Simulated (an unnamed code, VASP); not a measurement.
# BP in VASP and in the unnamed code

POSCAR

```
BP
1.0
   -0.0874149946      2.2943164735      2.2943164735
    2.2943164735     -0.0874149946      2.2943164735
    2.2943164735      2.2943164735     -0.0874149946
B P
1 1
Direct
   -0.0011357200     -0.0011357200     -0.0011357200
    0.2511357200      0.2511357200      0.2511357200
```

Contents of INCAR.step1:

```
PREC     = Accurate       # precision mode
ENCUT    = 520            # plane-wave cutoff, eV
ISMEAR   = 0              # smearing method
SIGMA    = 0.01           # smearing width, eV
LREAL    = F              # projectors in reciprocal space
LASPH    = T              # aspherical terms in the spheres
NELM     = 80             # most SCF steps
NBANDS   = 11             # bands
GGA      = PE             # functional
ALGO     = Normal         # electronic algorithm
EDIFF    = 1E-4           # SCF threshold, eV
LWAVE    = T              # write WAVECAR
LCHARG   = F              # write CHGCAR
```

File INCAR.step2:

```
PREC     = Accurate       # precision mode
ENCUT    = 520            # plane-wave cutoff, eV
EDIFF    = 1E-6           # SCF threshold, eV
ISMEAR   = 0              # smearing method
SIGMA    = 0.01           # smearing width, eV
LREAL    = F              # projectors in reciprocal space
LASPH    = T              # aspherical terms in the spheres
NELM     = 80             # most SCF steps
ALGO     = Normal         # electronic algorithm
ISIF     = 2              # what is computed and relaxed
LWAVE    = F              # write WAVECAR
LCHARG   = F              # write CHGCAR
METAGGA  = R2SCAN         # meta-GGA
LMIXTAU  = T            
NBANDS   = 11             # bands
ISTART   = 1
```

The input KPOINTS:

```
regular mesh
0
Gamma
  10 10 10
```

Input for the unnamed code:

```yaml
crystal:
  lattice:
    - [-0.0874149946, 2.2943164735, 2.2943164735]
    - [2.2943164735, -0.0874149946, 2.2943164735]
    - [2.2943164735, 2.2943164735, -0.0874149946]
  atoms:
    - { symbol: B, position: [-0.00113572, -0.00113572, -0.00113572] }
    - { symbol: P, position: [0.25113572, 0.25113572, 0.25113572] }
kpoints:
  mp_grid: { grid: [10, 10, 10] }
  band_path:
    path:
      - [0.0, 0.0, 0.0]
      - [-0.5, -0.5, 0.0]
      - [-0.375, -0.375, 0.25]
      - [-0.375, 0.0, 0.375]
      - [0.0, 0.0, 0.5]
      - [-0.5, -0.25, 0.25]
      - [0.0, 0.450521, 0.450521]
    npoints: 1
hamiltonian:
  xc: r2scan
scf:
  occupations: { method: fixed }
  n_extra_bands: 4
output:
  forces: true
  stress: true
  eigenvalues: true
  write_density: true
  write_potential: true
  elf: true
  volumetric_format: npy
```

Change from the starting cell: epitaxial_111 strain +5.0%.

Alike in both runs: task single point; functional r2SCAN; k mesh 10 × 10 × 10; no spin polarisation.

```csv
,VASP,unnamed code
version,VASP 6.6.1,unnamed code
potentials or method,"VASP PAW PBE potentials, release 64 (B, P)","plane waves, PAW"
plane-wave cutoff (eV),520,500
occupations,"gaussian, width 0.01 eV",fixed
valence electrons in the cell,8,8
```

The unnamed code gave:

- gap on the k mesh at the Fermi level (eV): 1.25
- pressure (GPa): -12.4
- traceless stress, the component that is largest in VASP (GPa): 6.20

**Question.** What did VASP give for the same quantities?

**Answer.** gap on the k mesh at the Fermi level (eV): 1.27; pressure (GPa): -12.8; traceless stress, the component that is largest in VASP (GPa): 6.21.

VASP's potentials were made for PBE, not for r2SCAN.

How long it took:

|  | VASP | unnamed code |
| --- | --- | --- |
| wall time | not given | 7.4 s |
| run on | 1 core | 4 threads |
| processor | Intel Xeon 6975P-C (Granite Rapids) | Intel Xeon at 2.5 GHz (Skylake/Cascade Lake) |
| launch command | `mpirun -np 1 vasp_std > vasp.out` | `dft run input.yaml --threads 4 --pin off --max-ram 4608MiB --backend cpu --events-out ev --progress --plain --runs-dir out` |

Each time is that of a single run on a shared host, so it is rough. A time includes anything else that the run computed. The unnamed code was a development build.
